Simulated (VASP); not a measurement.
Here is a VASP 6.6.1 calculation.

File INCAR:

```
ALGO     = Normal         # electronic algorithm
EDIFF    = 1E-7           # SCF threshold, eV
EDIFFG   = -0.01          # ionic threshold
ENCUT    = 600            # plane-wave cutoff, eV
GGA      = PS             # functional
GGA_COMPAT= False        
IBRION   = 2              # ionic algorithm
ISIF     = 3              # what is computed and relaxed
ISMEAR   = 1              # smearing method
ISYM     = 0            
LASPH    = True           # aspherical terms in the spheres
LCHARG   = False          # write CHGCAR
LREAL    = False          # projectors in reciprocal space
LWAVE    = False          # write WAVECAR
NELM     = 120            # most SCF steps
NELMIN   = 4            
NSW      = 80             # ionic steps
PREC     = Accurate       # precision mode
SIGMA    = 0.02           # smearing width, eV
```

The input KPOINTS:

```
Automatic mesh
0
Gamma
  12 12 12
  0.5 0.5 0.5
```

The input POSCAR:

```
ZrN
1.0
    0.0000000000      2.3000000000      2.3000000000
    2.3000000000      0.0000000000      2.3000000000
    2.3000000000      2.3000000000      0.0000000000
Zr N
1 1
Direct
    0.5000000000      0.5000000000      0.5000000000
    0.0000000000      0.0000000000      0.0000000000
```

Potentials or basis: VASP PAW PBE potentials, release 64 (Zr_sv, N).

Launch:

```bash
$ cat potpaw_PBE.64/Zr_sv/POTCAR potpaw_PBE.64/N/POTCAR > POTCAR
$ mpirun -np 1 vasp_std > vasp.out
```

Question: Estimate the relaxed cell.

Answer: a = 3.221 Å, b = 3.221 Å, c = 3.221 Å, α = 60.00°, β = 60.00°, γ = 60.00°.

Question: Predict the relaxed volume.

Answer: 11.81 Å³/atom.

Question: Predict the band gap on the k mesh.

Answer: Zero (an odd number of electrons rules out a gap without spin polarisation).

The path:
| step | energy change (eV) | largest force (eV/Å) | pressure (GPa) | volume (Å³) |
| --- | --- | --- | --- | --- |
| 1 | 0.0000 | 0.0000 | -7.64 | 24.33 |
| 2 | 0.0444 | 0.0000 | 16.62 | 22.35 |
| 3 | -0.0178 | 0.0000 | -0.13 | 23.62 |

Caveat: the PAW data sets were made with another functional, which shifts forces and pressure a little; an odd number of electrons without spin polarisation forces a metal; a magnetic or distorted state may lie lower.

Run time: the PBEsol cell relaxation behind this (2 atoms in its input) took 46 min (wall time) on one MPI rank of virtual AMD Turin. The host was shared with other jobs, which can slow a run.
